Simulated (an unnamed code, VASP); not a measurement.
SrTe in VASP and in the unnamed code

The input POSCAR:

```
SrTe
1.0
    0.0000000000      3.3527582064      3.3527582064
    3.3527582064      0.0000000000      3.3527582064
    3.3527582064      3.3527582064      0.0000000000
Sr Te
1 1
Direct
    0.0000000000      0.0000000000      0.0000000000
    0.5000000000      0.5000000000      0.5000000000
```

Contents of INCAR.step1:

```
PREC = Accurate
ENCUT = 400
EDIFF = 1E-5
ISMEAR = 0
SIGMA = 0.01
LREAL = F
LASPH = T
NELM = 120
ALGO = Normal
ISIF = 2
LWAVE = T
LCHARG = F
NBANDS = 15
GGA = PE
GGA_COMPAT = F
```

INCAR.step2

```
PREC = Accurate
ENCUT = 400
EDIFF = 1E-6
ISMEAR = 0
SIGMA = 0.01
LREAL = F
LASPH = T
NELM = 120
ALGO = Normal
ISIF = 2
LWAVE = F
LCHARG = F
GGA = PE
LHFCALC = T
HFSCREEN = 0.2079
PRECFOCK = Normal
NBANDS = 15
ISTART = 1
GGA_COMPAT = F
```

Contents of KPOINTS:

```
regular mesh
0
Gamma
  4 4 4
```

Input for the unnamed code:

```yaml
crystal:
  lattice:
    - [0.0, 3.3527582064, 3.3527582064]
    - [3.3527582064, 0.0, 3.3527582064]
    - [3.3527582064, 3.3527582064, 0.0]
  atoms:
    - { symbol: Sr, position: [0.0, 0.0, 0.0] }
    - { symbol: Te, position: [0.5, 0.5, 0.5] }
kpoints:
  mp_grid: { grid: [4, 4, 4] }
  band_path:
    path:
      - [0.0, 0.0, 0.0]
      - [0.5, 0.0, 0.5]
      - [0.625, 0.25, 0.625]
      - [0.375, 0.375, 0.75]
      - [0.5, 0.5, 0.5]
      - [0.5, 0.25, 0.75]
    npoints: 1
hamiltonian:
  xc: hse06
scf:
  occupations: { method: fixed }
  n_extra_bands: 4
output:
  forces: true
  stress: true
  eigenvalues: true
```

Alike in both runs: task single point; functional HSE06; k mesh 4 × 4 × 4; no spin polarisation.

|  | VASP | unnamed code |
| --- | --- | --- |
| version | VASP 6.6.1 | unnamed code |
| potentials or method | VASP PAW PBE potentials, release 64 (Sr_sv, Te) | plane waves, PAW |
| plane-wave cutoff (eV) | 400 | 420 |
| occupations | gaussian, width 0.01 eV | fixed |
| valence electrons in the cell | 16 | 26 |

VASP gave:

- gap on the k mesh at the Fermi level (eV): 2.49
- pressure (GPa): -0.2

What did the unnamed code give for the same quantities?

gap on the k mesh at the Fermi level (eV): 2.49; pressure (GPa): -0.1.

VASP's potentials hold 16 valence electrons a cell and the unnamed code's 26, so a difference there can come from the potentials and not from the codes. The unnamed code's warnings: stress exchange threshold loose, stress scf threshold loose.

Spin-orbit coupling is off throughout.
